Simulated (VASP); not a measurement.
## MgO: single point with PBE+D3(BJ)

The system is MgO.

```
CELL_PARAMETERS angstrom
0.00000 2.12450 2.12450
2.12450 0.00000 2.12450
2.12450 2.12450 0.00000
ATOMIC_POSITIONS crystal
Mg 0.00000 0.00000 0.00000
O 0.50000 0.50000 0.50000
```

| Property | Result |
| --- | --- |
| Program | VASP 6.6.1 |
| Task | single point |
| Functional | PBE |
| Dispersion | D3(BJ) |
| Potentials or basis | VASP PAW PBE potentials, release 64 (Mg, O) |
| Cutoff | 600 eV |
| k mesh | 8 × 8 × 8 |
| Occupations | gaussian, width 0.1 eV |
| Spin | no spin polarisation |

```json
{
 "Pressure": "-5.4 GPa",
 "Band gap on the k mesh": "4.48 eV",
 "Dispersion energy per atom": "-0.285 eV"
}
```

Levels at points of the mesh, in eV from the valence-band top:
| k point | band 2 | band 3 | band 4 | band 5 | band 6 | band 7 |
| --- | --- | --- | --- | --- | --- | --- |
| (0.00, 0.00, 0.00) | 0.00 | 0.00 | 0.00 | 4.48 | 15.65 | 15.65 |
| (0.50, 0.00, 0.00) | -4.50 | -0.62 | -0.62 | 7.73 | 12.31 | 16.04 |
| (0.50, 0.50, 0.00) | -3.98 | -1.31 | -1.31 | 9.09 | 9.69 | 12.82 |

It took 6.1 s on 1 thread of Intel(R) Xeon(R) Processor (Emerald Rapids) (shared host), peak memory 0.15 GiB.

Caveat: the cell stands under tension. PBE gaps usually lie below the measured ones, often by a third to a half.
